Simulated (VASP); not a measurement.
# Dy3GaS2 (P6/mmm) in VASP: relaxation of cell and atoms with PBE

Aim: the relaxation of cell and atoms of Dy3GaS2 with PBE.

Everything below comes from runs of VASP 6.6.1. Logs are shortened: lines on timing, memory, paths and dates and some standing lists are left out, and cuts for length are marked.

### 1 The cell of the first run

The structure is hexagonal, space group P6/mmm (No. 191). The conventional cell has a = 5.396 Å, b = 5.396 Å, c = 5.642 Å, α = 90.00°, β = 90.00°, γ = 120.00°. Within 3.6 Å of Dy (site symmetry mmm) lie 2 Ga at 2.70 Å and 4 Dy at 2.70 Å and 4 S at 3.26 Å. Within 2.4 Å of Ga (site symmetry 6/mmm) lie 2 S at 1.84 Å. S (site symmetry 6mm) has 1 Ga at 1.84 Å and 1 S at 1.97 Å within 2.4 Å.

The cell was generated, and may not be a known phase.

### 2 Relaxation of cell and atoms, PBE

File INCAR:

```
PREC = Accurate ; ENCUT = 500
EDIFF = 1E-7 ; ISMEAR = 0
SIGMA = 0.2 ; LREAL = False
LASPH = True ; NELM = 200
ALGO = Normal ; ISIF = 3
LWAVE = False ; LCHARG = False
GGA = PE ; IBRION = 2
NSW = 36 ; EDIFFG = -0.08
GGA_COMPAT = False ; NELMIN = 4
LMAXMIX = 6
```

File KPOINTS:

```
regular mesh
0
Gamma
  4 4 3
```

File POSCAR:

```
Dy3GaS2
1.0
    5.3959791000      0.0000000000      0.0000000000
   -2.6979895500      4.6730549800      0.0000000000
    0.0000000000      0.0000000000      5.6424820600
Dy Ga S
3 1 2
Direct
    0.5000000000      0.0000000000      0.5000000000
    0.0000000000      0.5000000000      0.5000000000
    0.5000000000      0.5000000000      0.5000000000
    0.0000000000      0.0000000000      0.5000000000
    0.0000000000      0.0000000000      0.8256413800
    0.0000000000      0.0000000000      0.1743586200
```

Potentials or basis: VASP PAW PBE potentials, release 64 (Dy_3, Ga_d, S), 4f in core.

Launch:

```sh
$ cat potpaw_PBE.64/Dy_3/POTCAR potpaw_PBE.64/Ga_d/POTCAR potpaw_PBE.64/S/POTCAR > POTCAR
$ mpirun -np 1 vasp_std > vasp.out
```

OUTCAR:

```text
PREC = Accurate
   ENCUT = 500
   EDIFF = 1E-7
   ISMEAR = 0
   LREAL = False
   LASPH = True
   NELM = 200
   ISIF = 3
   GGA = PE
   IBRION = 2
   NSW = 36
   EDIFFG = -0.08
   NELMIN = 4

 ion  position               nearest neighbor table
   1  0.500  0.000  0.500-   4 2.70   4 2.70   2 2.70   3 2.70   3 2.70   2 2.70   6 3.26   5 3.26
                             6 3.26   5 3.26
   2  0.000  0.500  0.500-   3 2.70   3 2.70   4 2.70   4 2.70   1 2.70   1 2.70   5 3.26   6 3.26
                             6 3.26   5 3.26
   3  0.500  0.500  0.500-   2 2.70   2 2.70   4 2.70   1 2.70   1 2.70   4 2.70   6 3.26   5 3.26
                             5 3.26   6 3.26
   4  0.000  0.000  0.500-   5 1.84   6 1.84   1 2.70   1 2.70   3 2.70   2 2.70   2 2.70   3 2.70

   5  0.000  0.000  0.826-   4 1.84   6 1.97   1 3.26   1 3.26   3 3.26   2 3.26   2 3.26   3 3.26

   6  0.000  0.000  0.174-   4 1.84   5 1.97   1 3.26   1 3.26   3 3.26   2 3.26   2 3.26   3 3.26

  LATTYP: Found a hexagonal cell.
 ALAT       =     5.3959791000
 C/A-ratio  =     1.0456827122

  Lattice vectors:

 A1 = (   5.3959791000,   0.0000000000,   0.0000000000)
 A2 = (  -2.6979895500,   4.6730549800,   0.0000000000)
 A3 = (   0.0000000000,   0.0000000000,   5.6424820600)

Analysis of symmetry for initial positions (statically):
=====================================================================
 Subroutine PRICEL returns:
 Original cell was already a primitive cell.

 Routine SETGRP: Setting up the symmetry group for a
 hexagonal supercell.

 Subroutine GETGRP returns: Found 24 space group operations
 (whereof 24 operations were pure point group operations)
 out of a pool of 24 trial point group operations.

The static configuration has the point symmetry D_6h.

Analysis of symmetry for dynamics (positions and initial velocities):
=====================================================================
 Subroutine PRICEL returns:
 Original cell was already a primitive cell.

 Routine SETGRP: Setting up the symmetry group for a
 hexagonal supercell.

 Subroutine GETGRP returns: Found 24 space group operations
 (whereof 24 operations were pure point group operations)
 out of a pool of 24 trial point group operations.

The dynamic configuration has the point symmetry D_6h.

 Subroutine INISYM returns: Found 24 space group operations
 (whereof 24 operations are pure point group operations),
 and found     1 'primitive' translations

----------------------------------------------------------------------------------------

                                     Primitive cell

  volume of cell :     142.2792

  direct lattice vectors                    reciprocal lattice vectors
     5.395979100  0.000000000  0.000000000     0.185323179  0.106996387  0.000000000
    -2.697989550  4.673054980  0.000000000     0.000000000  0.213992774  0.000000000
     0.000000000  0.000000000  5.642482060     0.000000000  0.000000000  0.177226970

  length of vectors
     5.395979100  5.395979101  5.642482060     0.213992774  0.213992774  0.177226970

  position of ions in fractional coordinates (direct lattice)
     0.500000000  0.000000000  0.500000000
     1.000000000  0.500000000  0.500000000
     0.500000000  0.500000000  0.500000000
     0.000000000  0.000000000  0.500000000
     0.000000000  0.000000000  0.825641380
     0.000000000  0.000000000  0.174358620

  ion indices of the primitive-cell ions
   primitive index   ion index
                 1           1
                 2           2
                 3           3
                 4           4
                 5           5
                 6           6

----------------------------------------------------------------------------------------

 KPOINTS: regular mesh

Automatic generation of k-mesh.
 Grid dimensions read from file:
 generate k-points for:    4    4    3

 Generating k-lattice:

  Cartesian coordinates                     Fractional coordinates (reciprocal lattice)
     0.046330795  0.026749097  0.000000000     0.250000000 -0.000000000  0.000000000
     0.000000000  0.053498194  0.000000000     0.000000000  0.250000000  0.000000000
     0.000000000  0.000000000  0.059075657     0.000000000  0.000000000  0.333333333

  Length of vectors
     0.053498194  0.053498194  0.059075657

  Shift w.r.t. Gamma in fractional coordinates (k-lattice)
     0.000000000  0.000000000  0.000000000

 Subroutine IBZKPT returns following result:
 ===========================================

 Found      8 irreducible k-points:

 Following reciprocal coordinates:
            Coordinates               Weight
  0.000000  0.000000  0.000000      1.000000
  0.250000 -0.000000  0.000000      6.000000
  0.500000 -0.000000  0.000000      3.000000
  0.250000  0.250000  0.000000      6.000000
  0.000000  0.000000  0.333333      2.000000
  0.250000 -0.000000  0.333333     12.000000
  0.500000 -0.000000  0.333333      6.000000
  0.250000  0.250000  0.333333     12.000000
   k-points           NKPTS =      8   k-points in BZ     NKDIM =      8   number of bands    NBANDS=     31
   number of dos      NEDOS =    301   number of ions     NIONS =      6
   total plane-waves  NPLWV =  67200
   dimension x,y,z NGX =    40 NGY =   40 NGZ =   42
   dimension x,y,z NGXF=    80 NGYF=   80 NGZF=   84
   ions per type =               3   1   2
   NGX,Y,Z   is equivalent  to a cutoff of  12.32, 12.32, 12.37 a.u.
   NGXF,Y,Z  is equivalent  to a cutoff of  24.65, 24.65, 24.75 a.u.
 SYSTEM =  unknown system
   PREC   = accura    normal or accurate (medium, high low for compatibility)
   ISTART =      0    job   : 0-new  1-cont  2-samecut
   ICHARG =      2    charge: 1-file 2-atom 10-const
   ISPIN  =      1    spin polarized calculation?
   LNONCOLLINEAR =      F non collinear calculations
   LSORBIT =      F    spin-orbit coupling
   LASPH  =      T    aspherical Exc in radial PAW
   ENCUT  =  500.0 eV  36.75 Ry    6.06 a.u.   9.84  9.84 10.29*2*pi/ulx,y,z
   NELM   =    200;   NELMIN=  4; NELMDL= -5     # of ELM steps
   EDIFF  = 0.1E-06   stopping-criterion for ELM
   LREAL  =      F    real-space projection
   EDIFFG = -.8E-01   stopping-criterion for IOM
   NSW    =     36    number of steps for IOM
   IBRION =      2    ionic relax: 0-MD 1-quasi-New 2-CG
   NFREE  =      1    steps in history (QN), initial steepest desc. (CG)
   ISIF   =      3    stress and relaxation
   ISYM   =      2    0-nonsym 1-usesym 2-fastsym
   POTIM  = 0.5000    time-step for ionic-motion
   TEBEG  =    0.0;   TEEND  =   0.0 temperature during run
   PSTRESS=    0.0 pullay stress
   NELECT =      52.0000    total number of electrons
   NUPDOWN=      -1.0000    fix difference up-down
   EMIN   =  10.00;   EMAX   =-10.00  energy-range for DOS
   EFERMI =   0.00;   METHOD = LEGACY
   ISMEAR =     0;   SIGMA  =   0.20  broadening in eV -4-tet -1-fermi 0-gaus
   EFERMI_NEDOS =   21; number of points for ismear=-14 and -15
   IALGO  =     38    algorithm
   IMIX   =      4    mixing-type and parameters
     AMIX     =   0.40;   BMIX     =  1.00
     AMIX_MAG =   1.60;   BMIX_MAG =  1.00
  volume/ion in A,a.u.               =      23.71       160.02
  Fermi-wavevector in a.u.,A,eV,Ry     =   1.170475  2.211877 18.640143  1.370012
  Thomas-Fermi vector in A             =   2.306933
   LORBIT       =      0    0 simple, 1 ext, 2 COOP (PROOUT), +10 PAW based schemes
   GGA     = PE    functional components
   LHFCALC =     F    Hartree Fock is set to
   AEXX    =    0.0000 exact exchange contribution
   IVDW    =     0    specifies the selected vdW correction
   LEPSILON=     F    determine dielectric tensor
   LRPA    =     F    only Hartree local field effects (RPA)
 conjugate gradient relaxation of ions
 non-spin polarized calculation
 Gauss-broadening in eV      SIGMA  =   0.20
  energy-cutoff  :      500.00
  volume of cell :      142.28
 maximum number of plane-waves:      3621
 NGX is ok and might be reduce to    40
   NGX = 19   NGY = 19   NGZ = 21

--------------------------------------- Ionic step        1  -------------------------------------------

 number of electron      52.0000005 magnetization

 Free energy of the ion-electron system (eV)
  ---------------------------------------------------
  ext. energy  EPLUGINS =         0.00000000
  ---------------------------------------------------
  free energy    TOTEN  =       -13.45717471 eV

  energy without entropy =      -13.34953167  energy(sigma->0) =      -13.40335319

 E-fermi :   4.6347     XC(G=0):  -9.5829

 val. band max:        4.6281412325   @ k =   0.2500  -0.0000   0.0000
 cond. band min:       4.6391860354   @ k =   0.0000   0.0000   0.0000
 fundamental gap:      0.0110448029
 Fermi energy:         4.6347293731

 k-point     1 :       0.0000    0.0000    0.0000
  band No.  band energies     occupation
      1     -20.8185      2.00000
      2     -19.5872      2.00000
      3     -19.5872      2.00000
      4     -18.7875      2.00000
      5     -18.0540      2.00000
      6     -18.0540      2.00000
[... 298 lines left out ...]
  energy  without entropy=      -13.3495316719  energy(sigma->0) =      -13.40335319

--------------------------------------- Ionic step        2  -------------------------------------------

 number of electron      51.9999978 magnetization

 E-fermi :  -0.0024     XC(G=0):  -6.6280

 val. band max:       -0.0209774738   @ k =   0.5000  -0.0000   0.0000
 cond. band min:       0.0216069838   @ k =   0.2500   0.2500   0.3333
 fundamental gap:      0.0425844576
 Fermi energy:        -0.0023957988

 k-point     1 :       0.0000    0.0000    0.0000
  band No.  band energies     occupation
      1     -24.4207      2.00000
      2     -24.1750      2.00000
      3     -24.1068      2.00000
      4     -24.1068      2.00000
      5     -24.0354      2.00000
      6     -24.0354      2.00000
[... 334 lines left out ...]
  FREE ENERGIE OF THE ION-ELECTRON SYSTEM (eV)
  ---------------------------------------------------
  free  energy   TOTEN  =       -21.6976074462 eV

  energy  without entropy=      -21.6141582506  energy(sigma->0) =      -21.65588285

[... ionic steps 4 to 7 ...]

--------------------------------------- Ionic step        8  -------------------------------------------

 number of electron      52.0000057 magnetization

------------------------ aborting loop because EDIFF is reached ----------------------------------------

  FORCE on cell =-STRESS in cart. coord.  units (eV):
  Direction    XX          YY          ZZ          XY          YZ          ZX
  --------------------------------------------------------------------------------------
  -------------------------------------------------------------------------------------
  Total       -1.0886454     -1.0886454      0.2980329      0.0000000     -0.0000000      0.0000000
  in kB       -7.2428809     -7.2428809      1.9828464      0.0000000     -0.0000000      0.0000000
  external PRESSURE =      -4.1676385 kB  Pullay stress =       0.0000000 kB
[... 65 lines left out ...]
  energy  without entropy=      -21.9049382690  energy(sigma->0) =      -21.95442111

--------------------------------------- Ionic step       10  -------------------------------------------

 number of electron      52.0000020 magnetization

 Free energy of the ion-electron system (eV)
  ---------------------------------------------------
  ext. energy  EPLUGINS =         0.00000000
  ---------------------------------------------------
  free energy    TOTEN  =       -22.03059748 eV

  energy without entropy =      -21.94271285  energy(sigma->0) =      -21.98665517

 E-fermi :   1.2344     XC(G=0):  -7.4051

 val. band max:        1.1891017541   @ k =   0.2500   0.2500   0.0000
 cond. band min:       1.4567455641   @ k =   0.0000   0.0000   0.0000
 fundamental gap:      0.2676438100
 Fermi energy:         1.2343549154

 k-point     1 :       0.0000    0.0000    0.0000
  band No.  band energies     occupation
      1     -23.1319      2.00000
      2     -22.6402      2.00000
      3     -22.6402      2.00000
      4     -22.5869      2.00000
      5     -22.3675      2.00000
      6     -22.3675      2.00000
[... 294 lines left out ...]
  FREE ENERGIE OF THE ION-ELECTRON SYSTEM (eV)
  ---------------------------------------------------
  free  energy   TOTEN  =       -22.0305974825 eV

  energy  without entropy=      -21.9427128486  energy(sigma->0) =      -21.98665517

 reached required accuracy - stopping structural energy minimisation
```

It took 4.1 min on 1 thread of AMD EPYC 9R45 (Zen 5), shared host; peak memory 0.24 GiB.

What came out:

```yaml
Free_energy: -22.0306 eV
Relaxed_volume: 39.03 Å³/atom
Relaxed_cell: a = 6.153 Å, b = 6.153 Å, c = 7.143 Å, α = 90.00°, β = 90.00°, γ = 120.00°
Space_group_after_relaxing_to_0.1_Å: P6/mmm (No. 191)
Energy_gained_by_relaxing: 1428.9 meV/atom
Ionic_steps: 10
Pressure_after_relaxing: 0.3 GPa
Largest_force_after_relaxing: 0.039 eV/Å
Band_gap_on_the_k_mesh: zero (bands 26 and 27 overlap by 1.05 eV)
```

Forces in eV/Å, atoms in the order of the input:
```
Dy   0.000  0.000  0.000
Dy   0.000  0.000  0.000
Dy   0.000  0.000  0.000
Ga   0.000  0.000  0.000
S    0.000  0.000 -0.039
S    0.000  0.000  0.039
```

Step by step:
```tsv
step	energy change (eV)	largest force (eV/Å)	pressure (GPa)	volume (Å³)
1	0.0000	4.6746	39.14	142.28
2	-7.3451	0.2697	-2.87	294.05
3	-8.2404	1.3741	2.13	222.76
4	-8.2606	1.1328	0.52	235.25
5	-8.2676	1.2184	1.00	231.15
6	-8.4306	0.7685	-0.37	240.21
7	-8.4575	0.5685	-0.94	246.99
8	-8.5253	0.3986	-0.42	240.82
9	-8.5467	0.1629	0.25	235.12
10	-8.5734	0.0394	0.27	234.18
```

Final structure:
```xyz
6
Lattice="6.1529 0.0000 0.0000 -3.0764 5.3286 0.0000 0.0000 0.0000 7.1426" Properties=species:S:1:pos:R:3 pbc="T T T"
Dy    0.0000    5.3286    3.5713
Dy    4.6147    2.6643    3.5713
Dy    1.5382    2.6643    3.5713
Ga    3.0764    5.3286    3.5713
S     0.0000    0.0000    5.8975
S     0.0000    0.0000    1.2450
```

Levels at points of the mesh, in eV from the Fermi level:
```tsv
k point	band 23	band 24	band 25	band 26	band 27	band 28	band 29	band 30
(0.00, 0.00, 0.00)	-1.55	-1.22	-0.80	-0.76	-0.76	0.22	1.17	1.17
(0.50, 0.00, 0.00)	-1.44	-1.05	-0.82	-0.17	-0.11	0.25	0.93	1.29
```

Caveat: the k points lie up to 0.29 Å⁻¹ apart in the final cell, too coarse for converged energies and pressures of a metal; the volume moved by over 15 % at a fixed basis, so the end points are rough; spin-orbit coupling is left out, which moves the levels of the heavy elements; the 4f electrons are frozen in the core, so they carry no moment and show no levels; the run has no spin polarisation; the relaxation stopped at a loose force limit of 0.08 eV/Å, so its end isn't a converged minimum. Spin polarisation is off, so any magnetic state and its effect on volume and gap are missing.

The gap in the log of VASP goes by the Fermi energy; the results here count the filled bands.